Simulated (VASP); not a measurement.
Input of a VASP 6.6.1 run:

File INCAR:

```
PREC = Accurate
ENCUT = 500
EDIFF = 1E-6
ISMEAR = 1
SIGMA = 0.02
LREAL = F
LASPH = T
NELM = 120
ALGO = Normal
ISIF = 2
LWAVE = F
LCHARG = F
GGA = PE
NBANDS = 22
GGA_COMPAT = F
```

File KPOINTS:

```
regular mesh
0
Gamma
  3 3 3
```

POSCAR

```
InSb3
1.0
    4.8124295644      0.0000000000      0.0000000000
    0.0000000000      4.8124295644      0.0000000000
    0.0000000000      0.0000000000      4.8124295644
In Sb
1 3
Direct
    0.0000000000      0.0000000000      0.0000000000
    0.0000000000      0.5000000000      0.5000000000
    0.5000000000      0.0000000000      0.5000000000
    0.5000000000      0.5000000000      0.0000000000
```

Potentials or basis: VASP PAW PBE potentials, release 64 (In_d, Sb).

Launch:

```sh
$ cat potpaw_PBE.64/In_d/POTCAR potpaw_PBE.64/Sb/POTCAR > POTCAR
$ mpirun -np 1 vasp_std > vasp.out
```

Problem. What does it give for the pressure?

Solution. -0.8 GPa.

Problem. Estimate the band gap on the k mesh.

Solution. Zero (bands 14 and 15 overlap by 1.77 eV).

Caveat: the k points lie up to 0.44 Å⁻¹ apart, too coarse for converged energies and pressures of a metal; spin-orbit coupling is left out, which moves the levels of the heavy elements.

Timing: the PBE single point behind this (4 atoms in its input) took 4.5 s of wall time on one MPI rank of Intel Xeon 8481C. The host was shared with other jobs.
